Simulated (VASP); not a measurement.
Set up this calculation in VASP 6.6.1, as the native input.

- Task: single point
- Functional: PBE
- Potentials or basis: VASP PAW PBE potentials, release 64 (Mg, Ir)
- Cutoff: 520 eV
- k mesh: 5 × 5 × 2, shifted
- Occupations: fermi-dirac, width 0.1 eV
- Spin: no spin polarisation
- Dipole correction: no
- Further INCAR settings: ALGO = Normal; EDIFF = 1e-06; NBANDS = 25

The structure of Mg3Ir lies in POSCAR:

```
Mg3Ir
1.0
    4.6178920000      0.0704410000     -0.0134020000
   -2.2479430000      3.8802070000      0.0810220000
   -0.0242440000      0.1552430000      8.4690550000
Mg Ir
6 2
Direct
    0.3209570000      0.6511980000      0.5611690000
    0.3784540000      0.7412200000      0.9450740000
    0.6515410000      0.3497690000      0.4160990000
    0.0219490000      0.9849210000      0.2455140000
    0.0041180000      0.0115550000      0.7337420000
    0.6818060000      0.3700670000      0.7355980000
    0.6318030000      0.3042880000      0.0886310000
    0.3257930000      0.6268240000      0.2631210000
```

These files were run (other wordings do the same):

INCAR

```
SYSTEM = Mg3Ir
PREC     = Accurate       ! precision mode
ENCUT    = 520            ! plane-wave cutoff, eV
EDIFF    = 1E-6           ! SCF threshold, eV
ISMEAR   = -1             ! smearing method
SIGMA    = 0.1            ! smearing width, eV
LREAL    = .FALSE.        ! projectors in reciprocal space
LASPH    = .TRUE.         ! aspherical terms in the spheres
NELM     = 120            ! most SCF steps
ALGO     = Normal         ! electronic algorithm
ISIF     = 2              ! what is computed and relaxed
LWAVE    = .FALSE.        ! write WAVECAR
LCHARG   = .FALSE.        ! write CHGCAR
GGA      = PE             ! functional
NBANDS   = 25             ! bands
GGA_COMPAT= .FALSE.
```

KPOINTS

```
Automatic mesh
0
Gamma
  5 5 2
  0.5 0.5 0.5
```

Potentials or basis: VASP PAW PBE potentials, release 64 (Mg, Ir).

Launch:

```console
$ cat potpaw_PBE.64/Mg/POTCAR potpaw_PBE.64/Ir/POTCAR > POTCAR
$ mpirun -np 1 vasp_std > vasp.out
```

It gave:

The pressure is 2.7 GPa and the largest force is 1.958 eV/Å. The band gap on the k mesh is zero (bands 15 and 16 overlap by 1.34 eV).

Caveat: the k points lie up to 0.37 Å⁻¹ apart, too coarse for converged energies and pressures of a metal; spin-orbit coupling is left out, which moves the levels of the heavy elements; forces of over 1 eV/Å act on the atoms, so gaps and moduli don't describe the material at rest.

It took 110 s on 1 thread of Intel(R) Xeon(R) Processor (Emerald Rapids), on a shared host, peak memory 0.32 GiB.
